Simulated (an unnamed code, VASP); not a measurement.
## CdBiO4: VASP beside the unnamed code

```
Cd Bi O
1.0
     3.35081    0.00000    0.00000
     0.00000    3.35081    0.00000
     0.00000    0.00000    6.91971
Cd Bi O
1 1 4
Direct
  0.00000 0.00000 0.00000
  0.50000 0.50000 0.50000
  0.50000 0.50000 0.10608
  0.00000 0.00000 0.66729
  0.00000 0.00000 0.33271
  0.50000 0.50000 0.89392
```

Change from the starting cell: species swapped into the Hf4AgPd type (P4/mmm, No. 123).

Alike in both runs: functional PBE; k mesh 6 × 6 × 4; occupations gaussian, width 0.1 eV; no spin polarisation.

The unnamed code relaxed the structure, and its values are those at the end. VASP's run is a single point on that final structure, the one shown.

```csv
,VASP,unnamed code
version,VASP 6.6.1,unnamed code
potentials or method,"VASP PAW PBE potentials, release 64 (Cd, Bi_d, O)","scalar-relativistic, plane waves, PAW"
plane-wave cutoff (eV),520,420
valence electrons in the cell,51,59
```

VASP gave:

| Quantity | Value |
| --- | --- |
| gap on the k mesh at the Fermi level (eV) | none |
| pressure (GPa) | 0.8 |
| rms of the force components (eV/Å) | 0.104 |

Task: Which values does the unnamed code return?

Result: gap on the k mesh at the Fermi level (eV): none; pressure (GPa): 0.1; rms of the force components (eV/Å): 0.013.

A gap of «none» marks a metal or a gap that the smearing closes. VASP's potentials hold 51 valence electrons a cell and the unnamed code's 59, so a difference there can come from the potentials and not from the codes.

Neither program's run includes spin-orbit coupling.

How long it took:

|  | VASP | unnamed code |
| --- | --- | --- |
| wall time | not given | 14 s |
| run on | 1 core | 1 thread |
| processor | virtual AMD Turin | Arm Neoverse V2 |
| launch command | `mpirun -np 1 vasp_std > vasp.out` | `dft run input.yaml --threads 1 --pin off --max-ram 2560MiB --backend cpu --events-out ev --progress --plain --runs-dir out` |

Each run was timed once on a shared host, so it is rough. The unnamed code's time covers its whole relaxation, of 3 steps. The unnamed code was a development build. These times show the scale of the cost.
